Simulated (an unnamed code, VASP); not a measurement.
**One calculation of Ti7SiO15, two programs**

```xyz
23
Lattice="4.6435 4.6435 0.0000 -4.6435 4.6435 0.0000 0.0000 0.0000 5.9274" Properties=species:S:1:pos:R:3 pbc="T T T"
Ti   -2.3678    2.3650    0.2654
Ti    2.3731    2.2898    0.1069
Ti   -0.0234    0.0239    1.7121
Ti   -2.3090    2.4140    3.2127
Ti    2.4915    2.1093    3.0958
Ti   -0.0679    0.0481    4.6766
Ti    0.2881    4.4376    4.4227
Si    0.0636    4.6804    1.4989
O    -1.4342    3.3024    1.4778
O     3.2981    3.2368    1.3293
O    -0.9970    0.9891   -0.0660
O    -3.7509    3.7186   -0.1192
O     0.8470    3.7887    0.1496
O     1.4155    1.3357    1.3270
O     1.2850    6.0201    1.4297
O    -1.4013    3.3561    4.4416
O     3.2005    3.2573    4.3439
O    -0.9728    0.9924    2.8859
O    -0.8684    5.5304    2.7299
O    -3.7324    3.7286    2.9002
O     0.8678    3.7674    2.7802
O     1.3800    1.3989    4.3487
O     1.3300    6.0293    4.3670
```

Alike in both runs: functional PBE; k mesh 1 × 1 × 1; occupations fermi-dirac, width 0.01 eV; no spin polarisation.

The unnamed code relaxed the structure, and its values are those at the end. VASP's run is a single point on that final structure, the one shown.

|  | VASP | unnamed code |
| --- | --- | --- |
| version | VASP 6.6.1 | unnamed code |
| potentials or method | VASP PAW PBE potentials, release 64 (Ti_sv, Si, O), cutoff 520 eV | plane-wave PAW DFT |
| valence electrons in the cell | 178 | 178 |

|  | VASP | unnamed code | unnamed code less VASP |
| --- | --- | --- | --- |
| rms of the force components (eV/Å) | 0.051 | 0.006 | -0.0449 |

With one functional, cell and mesh, what is left measures potentials, basis and numerics.

Time and hardware:

|  | unnamed code | VASP |
| --- | --- | --- |
| wall time | 13 s | not given |
| run on | 8 threads | 1 core |
| processor | Intel Xeon Platinum 8488C (Sapphire Rapids) | AMD EPYC 9R45 (Zen 5) |
| launch command | `dft run input.yaml --threads 8 --pin off --max-ram 19783MiB --backend cpu --events-out ev --progress --plain --runs-dir out` | `mpirun -np 1 vasp_gam > vasp.out` |

Each run was timed once on a shared host, so it is rough. The unnamed code's time covers its whole relaxation, of 29 steps. The unnamed code was a development build. These times show the scale of the cost.
